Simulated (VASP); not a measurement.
Set up this calculation in VASP 6.6.1, as the native input.

```yaml
Task: single point
Functional: LDA
Potentials_or_basis: VASP PAW LDA potentials, release 64 (Ru_pv)
Cutoff: 520 eV
k_mesh: 14 × 14 × 8
Occupations: fermi-dirac, width 0.1 eV
Spin: no spin polarisation
Dipole_correction: no
Further_INCAR_settings: ALGO = Normal; EDIFF = 1e-07; NBANDS = 21
```

The structure of Ru lies in POSCAR:

```
Ru
1.0
    2.6761475307      0.0000000000      0.0000000000
   -1.3380737653      2.3176117458      0.0000000000
    0.0000000000      0.0000000000      4.2232648425
Ru
2
Direct
    0.3333333333      0.6666666667      0.2500000000
    0.6666666667      0.3333333333      0.7500000000
```

These files were run (other wordings do the same):

INCAR

```
ALGO     = Normal         # electronic algorithm
EDIFF    = 1E-7           # SCF threshold, eV
ENCUT    = 520            # plane-wave cutoff, eV
GGA      = CA             # functional
ISIF     = 2              # what is computed and relaxed
ISMEAR   = -1             # smearing method
LASPH    = True           # aspherical terms in the spheres
LCHARG   = False          # write CHGCAR
LREAL    = False          # projectors in reciprocal space
LWAVE    = False          # write WAVECAR
NBANDS   = 21             # bands
NELM     = 100            # most SCF steps
PREC     = Accurate       # precision mode
SIGMA    = 0.1            # smearing width, eV
```

KPOINTS

```
k-points
0
Gamma
  14 14 8
```

Potentials or basis: VASP PAW LDA potentials, release 64 (Ru_pv).

Command:

```sh
$ cat potpaw_LDA.64/Ru_pv/POTCAR > POTCAR
$ mpirun -np 1 vasp_std > vasp.out
```

It gave:

```
Pressure               : 1.0 GPa
Band gap on the k mesh : zero (bands 14 and 15 overlap by 3.35 eV)
```

It took 69 s on 1 thread of Intel(R) Xeon(R) Platinum 8259CL CPU @ 2.50GHz (Skylake/Cascade Lake) (shared host), peak memory 0.16 GiB.
